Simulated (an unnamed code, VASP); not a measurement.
# ZrSeS: VASP beside the unnamed code

Contents of INCAR:

```
SYSTEM = ZrSeS
ALGO = Normal ; EDIFF = 1E-6
ENCUT = 500 ; GGA_COMPAT = .FALSE.
ISIF = 2 ; ISMEAR = 0
LASPH = .TRUE. ; LCHARG = .FALSE.
LREAL = .FALSE. ; LWAVE = .FALSE.
NBANDS = 19 ; NELM = 120
PREC = Accurate ; SIGMA = 0.01
```

KPOINTS

```
k-points
0
G
  6 6 3
  0 0 0
```

Contents of POSCAR:

```
ZrSeS
1.0
    3.7500200000      0.0000000000      0.0000000000
   -1.8750100000      3.2476200000      0.0000000000
    0.0000000000      0.0000000000      6.2348200000
Zr Se S
1 1 1
Direct
    0.6666666667      0.3333333333      0.0125100000
    0.3333333333      0.6666666667      0.7533800000
    0.0000000000      0.0000000000      0.2341100000
```

Input for the unnamed code:

```yaml
crystal:
  lattice:
    - [3.75002, 0.0, 0.0]
    - [-1.87501, 3.24762, 0.0]
    - [0.0, 0.0, 6.23482]
  atoms:
    - { symbol: Zr, position: [0.6666666666666666, 0.3333333333333333, 0.01251] }
    - { symbol: Se, position: [0.3333333333333333, 0.6666666666666666, 0.75338] }
    - { symbol: S, position: [0.0, 0.0, 0.23411] }
basis:
  ecutwfc: 550.0
kpoints:
  mp_grid:
    grid: [6, 6, 3]
hamiltonian:
  xc: lda
scf:
  occupations:
    method: fixed
output:
  stress: true
```

Alike in both runs: task single point; functional LDA; k mesh 6 × 6 × 3; no spin polarisation.

```csv
,VASP,unnamed code
version,VASP 6.6.1,unnamed code
potentials or method,"VASP PAW LDA potentials, release 64 (Zr_sv, Se, S), cutoff 500 eV","plane waves, PAW"
occupations,"gaussian, width 0.01 eV",fixed
valence electrons in the cell,24,34
```

```csv
,VASP,unnamed code,unnamed code less VASP
pressure (GPa),-4.2,-4.3,-0.13
"traceless stress, the component that is largest in VASP (GPa)",0.91,0.91,+0.002
```

LDA's correlation is that of Perdew and Zunger in VASP and of Perdew and Wang (1992) in the unnamed code. VASP's potentials hold 24 valence electrons a cell and the unnamed code's 34, so a difference there can come from the potentials and not from the codes.
